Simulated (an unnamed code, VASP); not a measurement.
## ScAlC2N2: VASP beside the unnamed code

INCAR

```
PREC = Accurate
ENCUT = 600
EDIFF = 1E-6
ISMEAR = 0
SIGMA = 0.1
LREAL = False
LASPH = True
NELM = 80
ALGO = Normal
ISIF = 3
LWAVE = False
LCHARG = False
GGA = PE
IBRION = 2
NSW = 90
EDIFFG = -0.04
```

File KPOINTS:

```
regular mesh
0
Gamma
  4 4 4
```

File POSCAR:

```
ScAlC2N2
1.0
    4.0381592800      0.0000000000      0.0000000000
    0.0893409500      4.0739207100      0.0000000000
    1.9018060400      1.9280939800      5.8222647300
Sc Al C N
1 1 2 2
Direct
    0.0000000000      0.0000000000      0.0000000000
    0.5000000000      0.5000000000      0.5000000000
    0.1961393000      0.1961393000      0.1961393000
    0.8038607000      0.8038607000      0.8038607000
    0.3096323600      0.3096323600      0.3096323600
    0.6903676400      0.6903676400      0.6903676400
```

Input for the unnamed code:

```yaml
crystal:
  lattice:
    - [4.03815928, 0.0, 0.0]
    - [0.08934095, 4.07392071, 0.0]
    - [1.90180604, 1.92809398, 5.82226473]
  atoms:
    - { symbol: Sc, position: [0.0, 0.0, 0.0] }
    - { symbol: Al, position: [0.5, 0.5, 0.5] }
    - { symbol: C, position: [0.1961393, 0.1961393, 0.1961393] }
    - { symbol: C, position: [0.8038607, 0.8038607, 0.8038607] }
    - { symbol: "N", position: [0.30963236, 0.30963236, 0.30963236] }
    - { symbol: "N", position: [0.69036764, 0.69036764, 0.69036764] }
basis:
  ecutwfc: 420
kpoints:
  mp_grid: { grid: [4, 4, 4] }
hamiltonian:
  xc: pbe
scf:
  occupations: { method: gaussian, width: 0.1 }
  lower_state_search: "off"
output:
  forces: true
  stress: true
  eigenvalues: true
relax:
  adjacent_minimum: "off"
  f_tol: 0.04
  max_steps: 70
  cell: { stress_tol: 0.4 }
```

Alike in both runs: task relaxation of cell and atoms; functional PBE; k mesh 4 × 4 × 4; occupations gaussian, width 0.1 eV; no spin polarisation.

```csv
,VASP,unnamed code
version,VASP 6.6.1,unnamed code
potentials or method,"VASP PAW PBE potentials, release 64 (Sc_sv, Al, C, N)","scalar-relativistic, plane waves, PAW"
plane-wave cutoff (eV),600,420
valence electrons in the cell,32,32
```

|  | VASP | unnamed code | unnamed code less VASP |
| --- | --- | --- | --- |
| gap on the k mesh at the Fermi level, each at its own relaxed structure (eV) | none | none | - |
| relaxed volume (Å³/atom) | 10.74 | 10.65 | -0.088 |
| relaxed length of the cell vector where the two differ most in proportion (Å) | 4.006 | 3.040 | -0.9658 |

A gap of «none» marks a metal or a gap that the smearing closes. One of these differences is far larger than is usual between the two programs; its cause wasn't traced.

The k mesh is coarse, so the values compare programs but aren't converged. Noted on VASP's run: the standard files for N, O and F lose accuracy on very short bonds; the volume moved by over 15 %.

Run times:

|  | VASP | unnamed code |
| --- | --- | --- |
| wall time | not given | 90 s |
| run on | 1 core | 1 thread |
| processor | Intel Xeon 6975P-C (Granite Rapids) | Intel Xeon Platinum 8488C (Sapphire Rapids) |
| launch command | `mpirun -np 1 vasp_std > vasp.out` | `dft run input.yaml --threads 1 --pin off --max-ram 2560MiB --backend cpu --events-out ev --progress --plain --runs-dir out` |

Each time is that of a single run on a shared host, so it is rough. The unnamed code's time covers its whole relaxation, of 22 steps. The unnamed code was a development build.
